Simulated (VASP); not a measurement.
# RbBr (Fm-3m) in VASP: relaxation of cell and atoms with HSE06

Aim: the relaxation of cell and atoms of RbBr with HSE06.

Everything below comes from runs of VASP 6.6.1. Logs are shortened: lines on timing, memory, paths and dates and some standing lists are left out, and cuts for length are marked.

### Step 1. The cell of the first run

Symmetry: Fm-3m, No. 225, cubic system. Conventional cell: a = 6.922 Å, b = 6.922 Å, c = 6.922 Å, α = 90.00°, β = 90.00°, γ = 90.00°. Within 4.5 Å of Rb (site symmetry m-3m) lie 6 Br at 3.46 Å. Br (site symmetry m-3m) has 6 Rb at 3.46 Å within 4.5 Å.

### Step 2. Relaxation of cell and atoms, HSE06

The input, POSCAR:

```
RbBr
1.0
    0.0000000000      3.4608318259      3.4608318259
    3.4608318259      0.0000000000      3.4608318259
    3.4608318259      3.4608318259      0.0000000000
Rb Br
1 1
Direct
    0.0000000000      0.0000000000      0.0000000000
    0.5000000000      0.5000000000      0.5000000000
```

The input, INCAR.step1:

```
PREC = Accurate ; ENCUT = 600
EDIFF = 1E-5 ; ISMEAR = -1
SIGMA = 0.02 ; LREAL = False
LASPH = True ; NELM = 60
ALGO = Normal ; LWAVE = True
LCHARG = False ; GGA = PE
NBANDS = 15
```

The input, INCAR.step2:

```
PREC = Accurate ; ENCUT = 600
EDIFF = 1E-7 ; ISMEAR = -1
SIGMA = 0.02 ; LREAL = False
LASPH = True ; NELM = 60
ALGO = Normal ; ISIF = 3
LWAVE = False ; LCHARG = False
GGA = PE ; LHFCALC = True
HFSCREEN = 0.2079 ; PRECFOCK = Normal
IBRION = 2 ; NSW = 80
EDIFFG = -0.005 ; ISTART = 1
```

The input, KPOINTS:

```
Automatic mesh
0
Gamma
  4 4 4
```

Potentials or basis: VASP PAW PBE potentials, release 64 (Rb_sv, Br).

The run is started by

```console
cat potpaw_PBE.64/Rb_sv/POTCAR potpaw_PBE.64/Br/POTCAR > POTCAR
cp INCAR.step1 INCAR
mpirun -np 1 vasp_std > vasp.out
cp INCAR.step2 INCAR
mpirun -np 1 vasp_std > vasp.out
```

OUTCAR:

```text
PREC = Accurate
   ENCUT = 600
   EDIFF = 1E-7
   ISMEAR = -1
   LREAL = False
   LASPH = True
   NELM = 60
   ISIF = 3
   GGA = PE
   LHFCALC = True
   HFSCREEN = 0.2079
   PRECFOCK = Normal
   IBRION = 2
   NSW = 80
   EDIFFG = -0.005
   ISTART = 1

 ion  position               nearest neighbor table
   1  0.000  0.000  0.000-   2 3.46   2 3.46   2 3.46   2 3.46   2 3.46   2 3.46
   2  0.500  0.500  0.500-   1 3.46   1 3.46   1 3.46   1 3.46   1 3.46   1 3.46

  LATTYP: Found a face centered cubic cell.
 ALAT       =     6.9216636518

  Lattice vectors:

 A1 = (   0.0000000000,   3.4608318259,   3.4608318259)
 A2 = (   3.4608318259,   0.0000000000,   3.4608318259)
 A3 = (   3.4608318259,   3.4608318259,   0.0000000000)

Analysis of symmetry for initial positions (statically):
=====================================================================
 Subroutine PRICEL returns:
 Original cell was already a primitive cell.

 Routine SETGRP: Setting up the symmetry group for a
 face centered cubic supercell.

 Subroutine GETGRP returns: Found 48 space group operations
 (whereof 48 operations were pure point group operations)
 out of a pool of 48 trial point group operations.

The static configuration has the point symmetry O_h .

Analysis of symmetry for dynamics (positions and initial velocities):
=====================================================================
 Subroutine PRICEL returns:
 Original cell was already a primitive cell.

 Routine SETGRP: Setting up the symmetry group for a
 face centered cubic supercell.

 Subroutine GETGRP returns: Found 48 space group operations
 (whereof 48 operations were pure point group operations)
 out of a pool of 48 trial point group operations.

The dynamic configuration has the point symmetry O_h .

 Subroutine INISYM returns: Found 48 space group operations
 (whereof 48 operations are pure point group operations),
 and found     1 'primitive' translations

----------------------------------------------------------------------------------------

                                     Primitive cell

  volume of cell :      82.9032

  direct lattice vectors                    reciprocal lattice vectors
     0.000000000  3.460831826  3.460831826    -0.144473937  0.144473937  0.144473937
     3.460831826  0.000000000  3.460831826     0.144473937 -0.144473937  0.144473937
     3.460831826  3.460831826  0.000000000     0.144473937  0.144473937 -0.144473937

  length of vectors
     4.894355305  4.894355305  4.894355305     0.250236200  0.250236200  0.250236200

  position of ions in fractional coordinates (direct lattice)
     0.000000000  0.000000000  0.000000000
     0.500000000  0.500000000  0.500000000

  ion indices of the primitive-cell ions
   primitive index   ion index
                 1           1
                 2           2

----------------------------------------------------------------------------------------

 KPOINTS: Automatic mesh

Automatic generation of k-mesh.
 Grid dimensions read from file:
 generate k-points for:    4    4    4

 Generating k-lattice:

  Cartesian coordinates                     Fractional coordinates (reciprocal lattice)
    -0.036118484  0.036118484  0.036118484     0.250000000  0.000000000  0.000000000
     0.036118484 -0.036118484  0.036118484     0.000000000  0.250000000  0.000000000
     0.036118484  0.036118484 -0.036118484     0.000000000  0.000000000  0.250000000

  Length of vectors
     0.062559050  0.062559050  0.062559050

  Shift w.r.t. Gamma in fractional coordinates (k-lattice)
     0.000000000  0.000000000  0.000000000

 Subroutine IBZKPT returns following result:
 ===========================================

 Found      8 irreducible k-points:

 Following reciprocal coordinates:
            Coordinates               Weight
  0.000000  0.000000  0.000000      1.000000
  0.250000  0.000000  0.000000      8.000000
  0.500000  0.000000  0.000000      4.000000
  0.250000  0.250000  0.000000      6.000000
  0.500000  0.250000  0.000000     24.000000
 -0.250000  0.250000  0.000000     12.000000
  0.500000  0.500000  0.000000      3.000000
 -0.250000  0.500000  0.250000      6.000000
   k-points           NKPTS =      8   k-points in BZ     NKDIM =     64   number of bands    NBANDS=     12
   number of dos      NEDOS =    301   number of ions     NIONS =      2
   total plane-waves  NPLWV =  64000
   dimension x,y,z NGX =    40 NGY =   40 NGZ =   40
   dimension x,y,z NGXF=    80 NGYF=   80 NGZF=   80
   ions per type =               1   1
   NGX,Y,Z   is equivalent  to a cutoff of  13.59, 13.59, 13.59 a.u.
   NGXF,Y,Z  is equivalent  to a cutoff of  27.17, 27.17, 27.17 a.u.
 SYSTEM =  unknown system
   PREC   = accura    normal or accurate (medium, high low for compatibility)
   ISTART =      1    job   : 0-new  1-cont  2-samecut
   ICHARG =      0    charge: 1-file 2-atom 10-const
   ISPIN  =      1    spin polarized calculation?
   LNONCOLLINEAR =      F non collinear calculations
   LSORBIT =      F    spin-orbit coupling
   LASPH  =      T    aspherical Exc in radial PAW
   ENCUT  =  600.0 eV  44.10 Ry    6.64 a.u.   9.78  9.78  9.78*2*pi/ulx,y,z
   NELM   =     60;   NELMIN=  2; NELMDL=  0     # of ELM steps
   EDIFF  = 0.1E-06   stopping-criterion for ELM
   LREAL  =      F    real-space projection
   EDIFFG = -.5E-02   stopping-criterion for IOM
   NSW    =     80    number of steps for IOM
   IBRION =      2    ionic relax: 0-MD 1-quasi-New 2-CG
   NFREE  =      1    steps in history (QN), initial steepest desc. (CG)
   ISIF   =      3    stress and relaxation
   ISYM   =      3    0-nonsym 1-usesym 2-fastsym
   POTIM  = 0.5000    time-step for ionic-motion
   TEBEG  =    0.0;   TEEND  =   0.0 temperature during run
   PSTRESS=    0.0 pullay stress
   NELECT =      16.0000    total number of electrons
   NUPDOWN=      -1.0000    fix difference up-down
   EMIN   =  10.00;   EMAX   =-10.00  energy-range for DOS
   EFERMI =   0.00;   METHOD = LEGACY
   ISMEAR =    -1;   SIGMA  =   0.02  broadening in eV -4-tet -1-fermi 0-gaus
   EFERMI_NEDOS =   21; number of points for ismear=-14 and -15
   IALGO  =     38    algorithm
   IMIX   =      1    mixing-type and parameters
     AMIX     =   0.40;   BMIX     =  1.00
     AMIX_MAG =   1.60;   BMIX_MAG =  1.00
  volume/ion in A,a.u.               =      41.45       279.73
  Fermi-wavevector in a.u.,A,eV,Ry     =   0.946072  1.787817 12.177933  0.895053
  Thomas-Fermi vector in A             =   2.074035
   LORBIT       =      0    0 simple, 1 ext, 2 COOP (PROOUT), +10 PAW based schemes
   GGA     = PE    functional components
   LHFCALC =     T    Hartree Fock is set to
   PRECFOCK=normal    Normal, Fast or Accurate (Low or Medium for compatibility)
   ENCUT4O =  -1.0   cutoff for four orbital integrals eV
   NKREDX  =     1    reduce k-point grid by
   NKREDY  =     1    reduce k-point grid by
   NKREDZ  =     1    reduce k-point grid by
   AEXX    =    0.2500 exact exchange contribution
   HFSCREEN=    0.2079 screening length (either q_TF or 0.3 A-1)
   HFSCREENC=   0.2079 screening length for correlation (either q_TF or 0.3 A-1)
   ENCUTFOCK=  -1.0 apply spherical cutoff to Coloumb kernel
   IVDW    =     0    specifies the selected vdW correction
   LEPSILON=     F    determine dielectric tensor
   LRPA    =     F    only Hartree local field effects (RPA)
 conjugate gradient relaxation of ions
 non-spin polarized calculation
  energy-cutoff  :      600.00
  volume of cell :       82.90
 maximum number of plane-waves:      2788
  NGX = 30; NGY = 30; NGZ = 30

--------------------------------------- Ionic step        1  -------------------------------------------

 number of electron      15.9999999 magnetization

 Free energy of the ion-electron system (eV)
  ---------------------------------------------------
  ext. energy  EPLUGINS =         0.00000000
  ---------------------------------------------------
  free energy    TOTEN  =        -7.07245881 eV

  energy without entropy =       -7.07245881  energy(sigma->0) =       -7.07245881

------------------------ aborting loop because EDIFF is reached ----------------------------------------

  FORCE on cell =-STRESS in cart. coord.  units (eV):
  Direction    XX          YY          ZZ          XY          YZ          ZX
  --------------------------------------------------------------------------------------
  -------------------------------------------------------------------------------------
  Total        0.1647250      0.1647250      0.1647250      0.0000000      0.0000000      0.0000000
  in kB        3.1834542      3.1834542      3.1834542      0.0000000      0.0000000      0.0000000
  external PRESSURE =       3.1834542 kB  Pullay stress =       0.0000000 kB
[... 57 lines left out ...]
  energy  without entropy=       -7.0739225508  energy(sigma->0) =       -7.07392255

--------------------------------------- Ionic step        3  -------------------------------------------

 number of electron      15.9999998 magnetization

 Free energy of the ion-electron system (eV)
  ---------------------------------------------------
  ext. energy  EPLUGINS =         0.00000000
  ---------------------------------------------------
  free energy    TOTEN  =        -7.07441034 eV

  energy without entropy =       -7.07441034  energy(sigma->0) =       -7.07441034

 E-fermi :  -2.2839     XC(G=0):  -5.9101

 val. band max:       -2.8137052862   @ k =   0.0000   0.0000   0.0000
 cond. band min:       2.5663893096   @ k =   0.0000   0.0000   0.0000
 fundamental gap:      5.3800945958
 Fermi energy:        -2.2839037698

 k-point     1 :       0.0000    0.0000    0.0000
  band No.  band energies     occupation
      1     -29.0224      2.00000
      2     -15.9620      2.00000
      3     -11.9331      2.00000
      4     -11.9331      2.00000
      5     -11.9331      2.00000
      6      -2.8137      2.00000
      7      -2.8137      2.00000
      8      -2.8137      2.00000
      9       2.5664      0.00000
     10       5.7007      0.00000
     11       5.7007      0.00000
     12       5.7007      0.00000
[... 132 lines left out ...]
  FREE ENERGIE OF THE ION-ELECTRON SYSTEM (eV)
  ---------------------------------------------------
  free  energy   TOTEN  =        -7.0744103353 eV

  energy  without entropy=       -7.0744103353  energy(sigma->0) =       -7.07441034

 reached required accuracy - stopping structural energy minimisation
```

Run time: 41 min. Hardware: 1 thread of Oxide Virtual Turin-like, shared host; peak memory 0.35 GiB.

Results:

```
Free energy                           : -7.0744 eV
Relaxed volume                        : 42.43 Å³/atom
Relaxed cell                          : a = 4.933 Å, b = 4.933 Å, c = 4.933 Å, α = 60.00°, β = 60.00°, γ = 60.00°
Space group after relaxing (to 0.1 Å) : Fm-3m (No. 225)
Energy gained by relaxing             : 1.0 meV/atom
Ionic steps                           : 3
Pressure after relaxing               : 0.0 GPa
Band gap on the k mesh                : 5.38 eV
```

Step by step:
```
step  energy change (eV)  largest force (eV/Å)  pressure (GPa)  volume (Å³)
   1              0.0000                0.0000            0.32        82.90
   2             -0.0015                0.0000            0.15        83.90
   3             -0.0020                0.0000            0.01        84.87
```

Final structure:
```
Rb Br
1.0
     0.00000    3.48792    3.48792
     3.48792    0.00000    3.48792
     3.48792    3.48792    0.00000
Rb Br
1 1
Cartesian
  0.0000 0.0000 0.0000
  3.4879 3.4879 3.4879
```

Levels at points of the mesh, in eV from the valence-band top:
```tsv
k point	band 6	band 7	band 8	band 9	band 10	band 11
(0.00, 0.00, 0.00)	0.00	0.00	0.00	5.38	8.51	8.51
(0.50, 0.00, 0.00)	-0.93	-0.32	-0.32	7.81	8.77	10.73
(0.50, 0.50, 0.00)	-0.48	-0.17	-0.17	6.80	8.21	10.14
```

Caveat: the PAW data sets were made with another functional, which shifts forces and pressure a little. Zero-point motion and thermal expansion aren't in these numbers.
